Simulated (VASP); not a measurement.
# ZnO (I-4m2) in VASP: further runs, part 2 of 2

VASP 6.6.1. Earlier steps stand in the parts before.

## (3) Single point, r2SCAN (epitaxial xy strain +3.0%)

Contents of POSCAR:

```
ZnO
1.0
    0.0000000000      2.3446856420      2.1649221133
    2.3446856420      0.0000000000      2.1649221133
    2.3446856420      2.3446856420      0.0000000000
Zn O
1 1
Direct
    0.0000000000      0.0000000000      0.0000000000
    0.2500000000      0.2500000000      0.2500000000
```

Contents of INCAR.step1:

```
ALGO = Normal
EDIFF = 1E-5
ENCUT = 660
GGA = PE
GGA_COMPAT = False
ISMEAR = 0
LASPH = True
LCHARG = False
LREAL = False
LWAVE = True
NBANDS = 16
NELM = 120
PREC = Accurate
SIGMA = 0.01
```

Contents of INCAR.step2:

```
ALGO = Normal
EDIFF = 1E-6
ENCUT = 660
GGA_COMPAT = False
ISIF = 2
ISMEAR = 0
ISTART = 1
LASPH = True
LCHARG = False
LMIXTAU = True
LREAL = False
LWAVE = False
METAGGA = R2SCAN
NBANDS = 16
NELM = 120
PREC = Accurate
SIGMA = 0.01
```

Contents of KPOINTS:

```
k-points
0
Gamma
  10 10 10
```

Potentials or basis: VASP PAW PBE potentials, release 64 (Zn, O).

Run with:

```
$ cat potpaw_PBE.64/Zn/POTCAR potpaw_PBE.64/O/POTCAR > POTCAR
$ cp INCAR.step1 INCAR
$ mpirun -np 1 vasp_std > vasp.out
$ cp INCAR.step2 INCAR
$ mpirun -np 1 vasp_std > vasp.out
```

OUTCAR:

```text
EDIFF = 1E-6
   ENCUT = 660
   ISIF = 2
   ISMEAR = 0
   ISTART = 1
   LASPH = True
   LREAL = False
   METAGGA = R2SCAN
   NELM = 120
   PREC = Accurate

 ion  position               nearest neighbor table
   1  0.000  0.000  0.000-   2 1.98   2 1.98   2 1.98   2 1.98
   2  0.250  0.250  0.250-   1 1.98   1 1.98   1 1.98   1 1.98

  LATTYP: Found a body centered tetragonal cell.
 ALAT       =     3.3158862344
 C/A-ratio  =     1.3057879313

  Lattice vectors:

 A1 = (   0.0000000000,  -2.3446856420,  -2.1649221133)
 A2 = (   0.0000000000,   2.3446856420,  -2.1649221133)
 A3 = (   2.3446856420,   0.0000000000,   2.1649221133)

Analysis of symmetry for initial positions (statically):
=====================================================================
 Subroutine PRICEL returns:
 Original cell was already a primitive cell.

 Routine SETGRP: Setting up the symmetry group for a
 body centered tetragonal supercell.

 Subroutine GETGRP returns: Found  8 space group operations
 (whereof  8 operations were pure point group operations)
 out of a pool of 16 trial point group operations.

The static configuration has the point symmetry D_2d.

Analysis of symmetry for dynamics (positions and initial velocities):
=====================================================================
 Subroutine PRICEL returns:
 Original cell was already a primitive cell.

 Routine SETGRP: Setting up the symmetry group for a
 body centered tetragonal supercell.

 Subroutine GETGRP returns: Found  8 space group operations
 (whereof  8 operations were pure point group operations)
 out of a pool of 16 trial point group operations.

The dynamic configuration has the point symmetry D_2d.

 Subroutine INISYM returns: Found  8 space group operations
 (whereof  8 operations are pure point group operations),
 and found     1 'primitive' translations

----------------------------------------------------------------------------------------

                                     Primitive cell

  volume of cell :      23.8035

  direct lattice vectors                    reciprocal lattice vectors
     0.000000000  2.344685642  2.164922113    -0.213248203  0.213248203  0.230955191
     2.344685642  0.000000000  2.164922113     0.213248203 -0.213248203  0.230955191
     2.344685642  2.344685642  0.000000000     0.213248203  0.213248203 -0.230955191

  length of vectors
     3.191306710  3.191306710  3.315886234     0.379855094  0.379855094  0.379855094

  position of ions in fractional coordinates (direct lattice)
     0.000000000  0.000000000  0.000000000
     0.250000000  0.250000000  0.250000000

  ion indices of the primitive-cell ions
   primitive index   ion index
                 1           1
                 2           2

----------------------------------------------------------------------------------------

 KPOINTS: k-points

Automatic generation of k-mesh.
 Grid dimensions read from file:
 generate k-points for:   10   10   10

 Generating k-lattice:

  Cartesian coordinates                     Fractional coordinates (reciprocal lattice)
    -0.021324820  0.021324820  0.023095519     0.100000000 -0.000000000  0.000000000
     0.021324820 -0.021324820  0.023095519    -0.000000000  0.100000000  0.000000000
     0.021324820  0.021324820 -0.023095519     0.000000000  0.000000000  0.100000000

  Length of vectors
     0.037985509  0.037985509  0.037985509

  Shift w.r.t. Gamma in fractional coordinates (k-lattice)
     0.000000000  0.000000000  0.000000000

 Subroutine IBZKPT returns following result:
 ===========================================

 Found    102 irreducible k-points:

 Following reciprocal coordinates:
            Coordinates               Weight
  0.000000  0.000000  0.000000      1.000000
  0.100000 -0.000000  0.000000      8.000000
  0.200000 -0.000000  0.000000      8.000000
  0.300000  0.000000  0.000000      8.000000
  0.400000 -0.000000  0.000000      8.000000
  0.500000 -0.000000  0.000000      4.000000
[... 16 lines left out ...]
  0.300000  0.300000  0.000000      2.000000
  0.400000  0.300000  0.000000      8.000000
 [... further k-points ...]
   k-points           NKPTS =    102   k-points in BZ     NKDIM =    102   number of bands    NBANDS=     16
   number of dos      NEDOS =    301   number of ions     NIONS =      2
   total plane-waves  NPLWV =  21952
   dimension x,y,z NGX =    28 NGY =   28 NGZ =   28
   dimension x,y,z NGXF=    56 NGYF=   56 NGZF=   56
   ions per type =               1   1
   NGX,Y,Z   is equivalent  to a cutoff of  14.59, 14.59, 14.04 a.u.
   NGXF,Y,Z  is equivalent  to a cutoff of  29.17, 29.17, 28.08 a.u.
 SYSTEM =  unknown system
   PREC   = accura    normal or accurate (medium, high low for compatibility)
   ISTART =      1    job   : 0-new  1-cont  2-samecut
   ICHARG =      0    charge: 1-file 2-atom 10-const
   ISPIN  =      1    spin polarized calculation?
   LNONCOLLINEAR =      F non collinear calculations
   LSORBIT =      F    spin-orbit coupling
   LASPH  =      T    aspherical Exc in radial PAW
   ENCUT  =  660.0 eV  48.51 Ry    6.96 a.u.   6.68  6.68  6.95*2*pi/ulx,y,z
   NELM   =    120;   NELMIN=  2; NELMDL=  0     # of ELM steps
   EDIFF  = 0.1E-05   stopping-criterion for ELM
   LREAL  =      F    real-space projection
   EDIFFG = 0.1E-04   stopping-criterion for IOM
   NSW    =      0    number of steps for IOM
   IBRION =     -1    ionic relax: 0-MD 1-quasi-New 2-CG
   NFREE  =      0    steps in history (QN), initial steepest desc. (CG)
   ISIF   =      2    stress and relaxation
   ISYM   =      2    0-nonsym 1-usesym 2-fastsym
   POTIM  = 0.5000    time-step for ionic-motion
   TEBEG  =    0.0;   TEEND  =   0.0 temperature during run
   PSTRESS=    0.0 pullay stress
   NELECT =      18.0000    total number of electrons
   NUPDOWN=      -1.0000    fix difference up-down
   EMIN   =  10.00;   EMAX   =-10.00  energy-range for DOS
   EFERMI =   0.00;   METHOD = LEGACY
   ISMEAR =     0;   SIGMA  =   0.01  broadening in eV -4-tet -1-fermi 0-gaus
   EFERMI_NEDOS =   21; number of points for ismear=-14 and -15
   IALGO  =     38    algorithm
   IMIX   =      4    mixing-type and parameters
     AMIX     =   0.40;   BMIX     =  1.00
     AMIX_MAG =   1.60;   BMIX_MAG =  1.00
  volume/ion in A,a.u.               =      11.90        80.32
  Fermi-wavevector in a.u.,A,eV,Ry     =   1.491484  2.818495 30.266479  2.224523
  Thomas-Fermi vector in A             =   2.604133
   LORBIT       =      0    0 simple, 1 ext, 2 COOP (PROOUT), +10 PAW based schemes
   METAGGA = R2SCAN    functional components
   LHFCALC =     F    Hartree Fock is set to
   AEXX    =    0.0000 exact exchange contribution
   IVDW    =     0    specifies the selected vdW correction
   LEPSILON=     F    determine dielectric tensor
   LRPA    =     F    only Hartree local field effects (RPA)
 non-spin polarized calculation
 Gauss-broadening in eV      SIGMA  =   0.01
  energy-cutoff  :      660.00
  volume of cell :       23.80
 maximum number of plane-waves:       933
   NGX = 13   NGY = 13   NGZ = 13

 number of electron      18.0000008 magnetization

 Free energy of the ion-electron system (eV)
  ---------------------------------------------------
  ext. energy  EPLUGINS =         0.00000000
  ---------------------------------------------------
  free energy    TOTEN  =       -18.13722271 eV

  energy without entropy =      -18.13722271  energy(sigma->0) =      -18.13722271

 E-fermi :   1.0120     XC(G=0): -11.6727

 val. band max:        0.9380363215   @ k =   0.0000   0.0000   0.0000
 cond. band min:       1.9482711309   @ k =   0.0000   0.0000   0.0000
 fundamental gap:      1.0102348094
 Fermi energy:         1.0119696352

 k-point     1 :       0.0000    0.0000    0.0000
  band No.  band energies     occupation
      1     -18.2113      2.00000
      2      -5.0499      2.00000
      3      -5.0499      2.00000
      4      -4.9325      2.00000
      5      -3.6806      2.00000
      6      -3.6323      2.00000
[... 8 lines left out ...]
     15      21.4966      0.00000
     16      21.7282      0.00000
[... 419 lines left out ...]
 k-point    24 :       0.4000    0.3000    0.0000
  band No.  band energies     occupation
      1     -17.4740      2.00000
      2      -5.3450      2.00000
      3      -4.5011      2.00000
      4      -4.4862      2.00000
      5      -3.6762      2.00000
      6      -3.5200      2.00000
[... 8 lines left out ...]
     15      24.1589      0.00000
     16      25.5429      0.00000

 [... further k-points ...]

------------------------ aborting loop because EDIFF is reached ----------------------------------------

  FORCE on cell =-STRESS in cart. coord.  units (eV):
  Direction    XX          YY          ZZ          XY          YZ          ZX
  --------------------------------------------------------------------------------------
  -------------------------------------------------------------------------------------
  Total       -0.2889741     -0.2889741      0.0793474      0.0000000     -0.0000000      0.0000000
  in kB      -19.4503761    -19.4503761      5.3407473      0.0000000     -0.0000000      0.0000000
  external PRESSURE =     -11.1866683 kB  Pullay stress =       0.0000000 kB

 VOLUME and BASIS-vectors are now :
 -----------------------------------------------------------------------------
  energy-cutoff  :      660.00
  volume of cell :       23.80
      direct lattice vectors                 reciprocal lattice vectors
     0.000000000  2.344685642  2.164922113    -0.213248203  0.213248203  0.230955191
     2.344685642  0.000000000  2.164922113     0.213248203 -0.213248203  0.230955191
     2.344685642  2.344685642  0.000000000     0.213248203  0.213248203 -0.230955191

 POSITION                                       TOTAL-FORCE (eV/Angst)
 -----------------------------------------------------------------------------------
      0.00000      0.00000      0.00000         0.000000      0.000000      0.000000
      1.17234      1.17234      1.08246        -0.000000     -0.000000     -0.000000
 -----------------------------------------------------------------------------------
    total drift:                                0.000001      0.000001     -0.000002

  FREE ENERGIE OF THE ION-ELECTRON SYSTEM (eV)
  ---------------------------------------------------
  free  energy   TOTEN  =       -18.1372227113 eV

  energy  without entropy=      -18.1372227113  energy(sigma->0) =      -18.13722271
```

Wall time 6.2 min (1 thread of Intel Xeon 8259CL, shared host); peak memory 0.2 GiB.

Results:

| Property | Result |
| --- | --- |
| Free energy | -18.1372 eV |
| Pressure | -1.1 GPa |
| Band gap on the k mesh | 1.01 eV |

Levels at points of the mesh, in eV from the valence-band top:
| k point | band 7 | band 8 | band 9 | band 10 | band 11 | band 12 |
| --- | --- | --- | --- | --- | --- | --- |
| (0.00, 0.00, 0.00) | -0.18 | -0.18 | 0.00 | 1.01 | 14.13 | 14.30 |
| (0.50, 0.00, 0.00) | -4.26 | -1.04 | -0.81 | 5.92 | 8.44 | 13.16 |
| (0.50, 0.50, 0.00) | -3.05 | -2.55 | -2.55 | 5.56 | 9.17 | 12.31 |
| (0.50, 0.00, 0.50) | -3.44 | -2.42 | -2.12 | 5.68 | 9.60 | 11.87 |

Caveat: the cell differs from its parent crystal (epitaxial xy strain +3.0%); the structure was generated, so it needn't be the stable form of ZnO; the PAW data sets were made with another functional, which shifts forces and pressure a little.
